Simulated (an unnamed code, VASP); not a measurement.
**In2O3: VASP beside the unnamed code**

The input INCAR:

```
SYSTEM = In2O3
PREC = Accurate
ENCUT = 600
EDIFF = 1E-6
ISMEAR = 0
SIGMA = 0.1
LREAL = .FALSE.
LASPH = .TRUE.
NELM = 60
ALGO = Normal
ISIF = 3
LWAVE = .FALSE.
LCHARG = .FALSE.
GGA = PE
IBRION = 2
NSW = 80
EDIFFG = -0.025
```

File KPOINTS:

```
Automatic mesh
0
G
  4 4 4
  0 0 0
```

POSCAR

```
In2O3
1.0
   -2.8414469387      4.9233293264     -0.0848090970
   -5.5055404486      0.1023950498     -0.0912135844
   -2.7018872637      1.6353202595      4.8327127003
In O
4 6
Direct
    0.1597070529      0.1316015558      0.5584926207
    0.3462892611      0.3566429502      0.9435325696
    0.8588128610      0.8600223398      0.4321604409
    0.6452470722      0.6275367199      0.0971738734
    0.2412343149      0.9600035235      0.2382705404
    0.5282344885      0.2625125045      0.2442949948
    0.9678359517      0.5418189157      0.2419818616
    0.7604068934      0.0472312100      0.7499947366
    0.4451912364      0.7579734323      0.7397751236
    0.0470408679      0.4546568485      0.7543232384
```

Input for the unnamed code:

```yaml
crystal:
  lattice:
    - [-2.8414469387, 4.9233293264, -0.084809097]
    - [-5.5055404486, 0.1023950498, -0.0912135844]
    - [-2.7018872637, 1.6353202595, 4.8327127003]
  atoms:
    - { symbol: In, position: [0.1597070529, 0.1316015558, 0.5584926207] }
    - { symbol: In, position: [0.3462892611, 0.3566429502, 0.9435325696] }
    - { symbol: In, position: [0.858812861, 0.8600223398, 0.4321604409] }
    - { symbol: In, position: [0.6452470722, 0.6275367199, 0.0971738734] }
    - { symbol: O, position: [0.2412343149, 0.9600035235, 0.2382705404] }
    - { symbol: O, position: [0.5282344885, 0.2625125045, 0.2442949948] }
    - { symbol: O, position: [0.9678359517, 0.5418189157, 0.2419818616] }
    - { symbol: O, position: [0.7604068934, 0.04723121, 0.7499947366] }
    - { symbol: O, position: [0.4451912364, 0.7579734323, 0.7397751236] }
    - { symbol: O, position: [0.0470408679, 0.4546568485, 0.7543232384] }
basis:
  ecutwfc: 420
kpoints:
  mp_grid: { grid: [4, 4, 4] }
hamiltonian:
  xc: pbe
scf:
  occupations: { method: gaussian, width: 0.1 }
  lower_state_search: "off"
output:
  forces: true
  stress: true
  eigenvalues: true
relax:
  adjacent_minimum: "off"
  f_tol: 0.025
  max_steps: 60
  cell: { stress_tol: 0.25 }
```

Change from the starting cell: cell x1, atoms moved at random (sigma 0.05 Å) and cell strained at random (1.5 %), then relaxed without symmetry.

Alike in both runs: task relaxation of cell and atoms; functional PBE; k mesh 4 × 4 × 4; occupations gaussian, width 0.1 eV; no spin polarisation.

|  | VASP | unnamed code |
| --- | --- | --- |
| version | VASP 6.6.1 | unnamed code |
| potentials or method | VASP PAW PBE potentials, release 64 (In_d, O), cutoff 600 eV | scalar-relativistic, plane waves, PAW |
| valence electrons in the cell | 88 | 88 |

|  | VASP | unnamed code | unnamed code less VASP |
| --- | --- | --- | --- |
| gap on the k mesh at the Fermi level, each at its own relaxed structure (eV) | 0.95 | 0.97 | +0.019 |
| relaxed volume (Å³/atom) | 13.27 | 13.24 | -0.029 |
| relaxed length of the cell vector where the two differ most in proportion (Å) | 5.880 | 5.871 | -0.0091 |

Time and hardware:

|  | VASP | unnamed code |
| --- | --- | --- |
| wall time | not given | 65 s |
| run on | 1 core | 1 thread |
| processor | AMD EPYC 9755 | Intel Xeon 6975P-C (Granite Rapids) |
| launch command | `mpirun -np 1 vasp_std > vasp.out` | `dft run input.yaml --threads 1 --pin off --max-ram 2560MiB --backend cpu --events-out ev --progress --plain --runs-dir out` |

Each time is that of a single run on a shared host, so it is rough. The unnamed code's time covers its whole relaxation, of 5 steps. The unnamed code was a development build. These times show the scale of the cost.
